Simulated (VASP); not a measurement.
# Os (Pm-3m) in VASP: further runs, part 2 of 2

VASP 6.6.1. Earlier steps stand in the parts before.

### Step 3. Single point, LDA

This run uses another cell than the first one, of 15.95 Å³/atom.

INCAR reads:

```
  PREC = Accurate
  ENCUT = 600
  EDIFF = 1E-6
  ISMEAR = -1
  SIGMA = 0.1
  LREAL = False
  LASPH = True
  NELM = 120
  ALGO = Normal
  ISIF = 2
  LWAVE = False
  LCHARG = False
  GGA = CA
  NBANDS = 10
  GGA_COMPAT = False
```

KPOINTS reads:

```
regular mesh
0
Gamma
  17 17 17
```

POSCAR reads:

```
Os
1.0
    2.5174394837      0.0000000000      0.0000000000
    0.0000000000      2.5174394837      0.0000000000
    0.0000000000      0.0000000000      2.5174394837
Os
1
Direct
    0.0000000000      0.0000000000      0.0000000000
```

Potentials or basis: VASP PAW LDA potentials, release 64 (Os).

Run with:

```sh
$ cat potpaw_LDA.64/Os/POTCAR > POTCAR
$ mpirun -np 1 vasp_std > vasp.out
```

OUTCAR:

```text
PREC = Accurate
   ENCUT = 600
   EDIFF = 1E-6
   ISMEAR = -1
   LREAL = False
   LASPH = True
   NELM = 120
   ISIF = 2
   GGA = CA

 ion  position               nearest neighbor table
   1  0.000  0.000  0.000-

  LATTYP: Found a simple cubic cell.
 ALAT       =     2.5174394837

  Lattice vectors:

 A1 = (   2.5174394837,   0.0000000000,   0.0000000000)
 A2 = (   0.0000000000,   2.5174394837,   0.0000000000)
 A3 = (   0.0000000000,   0.0000000000,   2.5174394837)

Analysis of symmetry for initial positions (statically):
=====================================================================
 Subroutine PRICEL returns:
 Original cell was already a primitive cell.

 Routine SETGRP: Setting up the symmetry group for a
 simple cubic supercell.

 Subroutine GETGRP returns: Found 48 space group operations
 (whereof 48 operations were pure point group operations)
 out of a pool of 48 trial point group operations.

The static configuration has the point symmetry O_h .

Analysis of symmetry for dynamics (positions and initial velocities):
[... 155 lines left out ...]

 E-fermi :   7.6973     XC(G=0): -13.2842

 val. band max:        7.6856577707   @ k =   0.2941   0.1765   0.1176
 cond. band min:       7.6989985444   @ k =   0.2941   0.0588   0.0000
 fundamental gap:      0.0133407737
 Fermi energy:         7.6973001738

 k-point     1 :       0.0000    0.0000    0.0000
  band No.  band energies     occupation
      1      -2.0849      2.00000
      2       1.3756      2.00000
      3       1.3756      2.00000
      4      10.1218      0.00000
      5      10.1218      0.00000
      6      10.1218      0.00000
      7      23.5298      0.00000
      8      23.5298      0.00000
      9      23.5298      0.00000
     10      29.9029      0.00000
[... 287 lines left out ...]
 k-point    24 :       0.4706    0.1176    0.0000
  band No.  band energies     occupation
      1       1.6138      2.00000
      2       2.7776      2.00000
      3       4.4844      2.00000
      4       6.7327      1.99987
      5       8.4950      0.00069
      6       9.9665      0.00000
      7      15.2997      0.00000
      8      24.1462      0.00000
      9      27.4373      0.00000
     10      28.5040      0.00000

 [... further k-points ...]
[... 5 lines left out ...]
  --------------------------------------------------------------------------------------
  -------------------------------------------------------------------------------------
  Total        0.0225687      0.0225687      0.0225687      0.0000000      0.0000000      0.0000000
  in kB        2.2664147      2.2664147      2.2664147      0.0000000      0.0000000      0.0000000
  external PRESSURE =       2.2664147 kB  Pullay stress =       0.0000000 kB

 VOLUME and BASIS-vectors are now :
 -----------------------------------------------------------------------------
  energy-cutoff  :      600.00
  volume of cell :       15.95
      direct lattice vectors                 reciprocal lattice vectors
     2.517439484  0.000000000  0.000000000     0.397229012  0.000000000  0.000000000
     0.000000000  2.517439484  0.000000000     0.000000000  0.397229012  0.000000000
     0.000000000  0.000000000  2.517439484     0.000000000  0.000000000  0.397229012

 POSITION                                       TOTAL-FORCE (eV/Angst)
 -----------------------------------------------------------------------------------
      0.00000      0.00000      0.00000         0.000000      0.000000      0.000000
 -----------------------------------------------------------------------------------
    total drift:                                0.000000      0.000000      0.000000

  FREE ENERGIE OF THE ION-ELECTRON SYSTEM (eV)
  ---------------------------------------------------
  free  energy   TOTEN  =       -11.0881522550 eV

  energy  without entropy=      -11.0391746109  energy(sigma->0) =      -11.06366343
```

stdout:

```text
POSCAR found type information on POSCAR Os
 POSCAR found :  1 types and       1 ions
 scaLAPACK will be used
 LDA part: xc-table for (Slater(with rela. corr.)+CA(PZ))
 , standard interpolation
 POSCAR, INCAR and KPOINTS ok, starting setup
 FFT: planning ... GRIDC
 FFT: planning ... GRID_SOFT
 FFT: planning ... GRID
 WAVECAR not read
 entering main loop
```

Run time: 19 s. Hardware: 1 thread of Intel Xeon (Emerald Rapids), shared host; peak memory 0.15 GiB.

Results:

```yaml
Free_energy: -11.0882 eV
Pressure: 0.2 GPa
Band_gap_on_the_k_mesh: zero (bands 4 and 5 overlap by 6.05 eV)
```

Caveat: spin-orbit coupling is left out, which moves the levels of the heavy elements.

### Step 4. Relaxation of cell and atoms, LDA

This run uses another cell than the first one, of 15.44 Å³/atom.

INCAR reads:

```
SYSTEM = Os
PREC = Accurate ; ENCUT = 600
EDIFF = 1E-7 ; ISMEAR = -1
SIGMA = 0.1 ; LREAL = .False.
LASPH = .True. ; NELM = 120
ALGO = Normal ; ISIF = 3
LWAVE = .False. ; LCHARG = .False.
GGA = CA ; IBRION = 2
NSW = 80 ; EDIFFG = -0.01
GGA_COMPAT = .False. ; NELMIN = 4
```

KPOINTS reads:

```
Automatic mesh
0
Gamma
  17 17 17
  0 0 0
```

POSCAR reads:

```
Os
1.0
    2.4900000000      0.0000000000      0.0000000000
    0.0000000000      2.4900000000      0.0000000000
    0.0000000000      0.0000000000      2.4900000000
Os
1
Direct
    0.0000000000      0.0000000000      0.0000000000
```

Run with:

```sh
$ cat potpaw_LDA.64/Os/POTCAR > POTCAR
$ mpirun -np 1 vasp_std > vasp.out
```

Run time: 58 s. Hardware: 1 thread of Intel Xeon 8481C, shared host; peak memory 0.15 GiB.

The run converged. Its results:

| Item | Value |
| --- | --- |
| Free energy | -11.0879 eV |
| Relaxed volume | 15.96 Å³/atom |
| Relaxed cell | a = 2.518 Å, b = 2.518 Å, c = 2.518 Å, α = 90.00°, β = 90.00°, γ = 90.00° |
| Space group after relaxing (to 0.1 Å) | Pm-3m (No. 221) |
| Energy gained by relaxing | 17.9 meV/atom |
| Ionic steps | 4 |
| Pressure after relaxing | 0.0 GPa |
| Band gap on the k mesh | zero (bands 4 and 5 overlap by 6.05 eV) |

Step by step:
```
step  energy change (eV)  largest force (eV/Å)  pressure (GPa)  volume (Å³)
   1              0.0000                0.0000           11.27        15.44
   2              0.1824                0.0000          -28.18        17.99
   3             -0.0178                0.0000           -0.56        15.99
   4             -0.0179                0.0000           -0.03        15.96
```

Final structure:
```
Os
1.0
     2.51796    0.00000    0.00000
     0.00000    2.51796    0.00000
     0.00000    0.00000    2.51796
Os
1
Cartesian
  0.0000 0.0000 0.0000
```

Levels at points of the mesh, in eV from the Fermi level:
| k point | band 1 | band 2 | band 3 | band 4 | band 5 | band 6 | band 7 | band 8 |
| --- | --- | --- | --- | --- | --- | --- | --- | --- |
| (0.00, 0.00, 0.00) | -9.78 | -6.32 | -6.32 | 2.42 | 2.42 | 2.42 | 15.83 | 15.83 |

Caveat: spin-orbit coupling is left out, which moves the levels of the heavy elements.

### Step 5. Single point, LDA

This run uses another cell than the first one, of 16.11 Å³/atom.

INCAR reads:

```
SYSTEM = Os
ALGO     = Normal         ! electronic algorithm
EDIFF    = 1E-6           ! SCF threshold, eV
ENCUT    = 600            ! plane-wave cutoff, eV
GGA_COMPAT= .False.      
ISIF     = 2              ! what is computed and relaxed
ISMEAR   = -1             ! smearing method
LASPH    = .True.         ! aspherical terms in the spheres
LCHARG   = .False.        ! write CHGCAR
LREAL    = .False.        ! projectors in reciprocal space
LWAVE    = .False.        ! write WAVECAR
NBANDS   = 10             ! bands
NELM     = 120            ! most SCF steps
PREC     = Accurate       ! precision mode
SIGMA    = 0.1            ! smearing width, eV
```

KPOINTS reads:

```
k-points
0
Gamma
  17 17 17
  0 0 0
```

POSCAR reads:

```
Os
1.0
    2.5258031315      0.0000000000      0.0000000000
    0.0000000000      2.5258031315      0.0000000000
    0.0000000000      0.0000000000      2.5258031315
Os
1
Direct
    0.0000000000      0.0000000000      0.0000000000
```

Run with:

```sh
$ cat potpaw_LDA.64/Os/POTCAR > POTCAR
$ mpirun -np 1 vasp_std > vasp.out
```

Wall time 18 s (1 thread of Intel Xeon (Emerald Rapids), shared host); peak memory 0.15 GiB.

The run converged. Its results:

* Free energy: -11.0869 eV
* Pressure: -2.8 GPa
* Band gap on the k mesh: zero (bands 4 and 5 overlap by 5.95 eV)

Levels at points of the mesh, in eV from the Fermi level:
```
           k point  band 1  band 2  band 3  band 4  band 5  band 6  band 7  band 8
(0.00, 0.00, 0.00)   -9.70   -6.24   -6.24    2.39    2.39    2.39   15.76   15.76
```

Caveat: spin-orbit coupling is left out, which moves the levels of the heavy elements.

### Step 6. Summary

```tsv
task	cell	gap on the mesh (eV)	pressure (GPa)
single point	a = 2.509 Å, 1 atom	none	3.4
single point	a = 2.517 Å, 1 atom	none	0.2
relaxation of cell and atoms	relaxed from a = 2.490 Å, 1 atom	none	0.0
single point	a = 2.526 Å, 1 atom	none	-2.8
```

Alike in all rows: level LDA; potentials or basis VASP PAW LDA potentials, release 64 (Os); no spin polarisation; k mesh 17 × 17 × 17; cutoff (eV) 600; smearing fermi-dirac 0.1 eV.

Caveats: spin-orbit coupling is left out, which moves the levels of the heavy elements; the cell stands under pressure (at least some runs).

Absolute energies hang on the potentials; compare differences alone.
